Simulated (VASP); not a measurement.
## BP: single point with r2SCAN

The system is BP.

```xyz
16
Lattice="0.0000 4.3108 4.3108 4.3108 0.0000 4.3108 4.3108 4.3108 0.0000" Properties=species:S:1:pos:R:3 pbc="T T T"
B     0.3721   -0.2735   -0.0586
B     2.1803    2.4506   -0.0046
B     2.0697   -0.0466    2.3016
B     4.3215    2.0171    2.0638
B     0.2463    2.0157    1.8735
B     2.2268    4.2864    1.6948
B     2.0659    2.1413    4.3869
B     4.0800    4.2227    4.2122
P     2.2536    2.4602    2.1645
P     4.3157    4.3901    2.1276
P     4.4971    2.2031    4.3137
P     6.2646    4.4254    4.1263
P     2.1800    4.1889    4.6645
P     4.2105    6.4038    4.3860
P     4.3458    4.1305    6.5961
P     6.3080    6.4348    6.3781
```

- Program: VASP 6.6.1
- Task: single point
- Functional: r2SCAN
- Potentials or basis: VASP PAW PBE potentials, release 64 (B, P)
- Cutoff: 520 eV
- k mesh: 4 × 4 × 4
- Occupations: fermi-dirac, width 0.069 eV
- Spin: no spin polarisation

- Pressure: 11.2 GPa
- Largest force: 2.472 eV/Å
- Band gap on the k mesh: zero (bands 32 and 33 overlap by 0.66 eV)

Forces on the atoms (eV/Å):
```
B   -0.709  0.364 -0.898
B    0.376 -0.844 -0.234
B    1.039 -1.203 -1.892
B   -0.647 -0.846  0.343
B    0.315  0.683  1.292
B    0.275  0.860  1.200
B    0.192  0.627 -0.901
B    0.679  0.161 -1.217
P   -0.014 -1.073  0.499
P   -1.356  0.551 -0.154
P   -0.232  0.124 -1.033
P   -0.582  0.685  1.103
P    0.965  0.252  0.501
P   -0.642 -0.007  0.155
P    0.345  0.476  0.834
P   -0.005 -0.811  0.401
```

Stress tensor (GPa, compression positive):
```
 8.27 -0.22  1.08
-0.22 10.80 -0.41
 1.08 -0.41 14.48
```

Levels at points of the mesh, in eV from the Fermi level:
| k point | band 28 | band 29 | band 30 | band 31 | band 32 | band 33 | band 34 | band 35 | band 36 | band 37 |
| --- | --- | --- | --- | --- | --- | --- | --- | --- | --- | --- |
| (0.00, 0.00, 0.00) | -0.78 | -0.18 | -0.16 | 0.11 | 0.44 | 0.53 | 0.97 | 1.07 | 1.28 | 1.52 |
| (0.50, 0.00, 0.00) | -2.40 | -1.62 | -1.03 | -0.67 | -0.29 | -0.04 | 0.30 | 0.36 | 0.80 | 1.48 |
| (0.00, 0.50, 0.00) | -1.96 | -1.42 | -0.91 | -0.57 | -0.22 | -0.11 | 0.11 | 0.30 | 0.52 | 0.94 |
| (0.00, 0.00, 0.50) | -2.03 | -1.31 | -1.17 | -0.48 | -0.25 | -0.12 | -0.03 | 0.16 | 1.02 | 1.23 |
| (0.50, 0.50, 0.50) | -2.46 | -1.74 | -1.27 | -0.57 | -0.35 | -0.20 | 0.09 | 0.73 | 1.00 | 1.51 |
| (0.50, 0.50, 0.00) | -2.22 | -1.68 | -1.09 | -0.93 | -0.36 | -0.08 | 0.59 | 1.37 | 1.87 | 2.07 |
| (0.00, 0.50, 0.50) | -2.01 | -1.56 | -1.13 | -0.72 | -0.57 | -0.16 | 0.36 | 1.33 | 1.67 | 2.19 |
| (0.50, 0.00, 0.50) | -1.93 | -1.52 | -1.13 | -0.84 | -0.53 | -0.22 | 0.82 | 1.14 | 1.97 | 2.18 |

Run time: 33 min on 1 thread of Intel Xeon 8259CL (shared host), peak memory 0.42 GiB.

Caveat: the cell stands under pressure; the atoms stand as in a frame of molecular dynamics; semilocal functionals underestimate gaps, so a narrow gap can read as zero; the PAW data sets were made with another functional, which shifts forces and pressure a little.
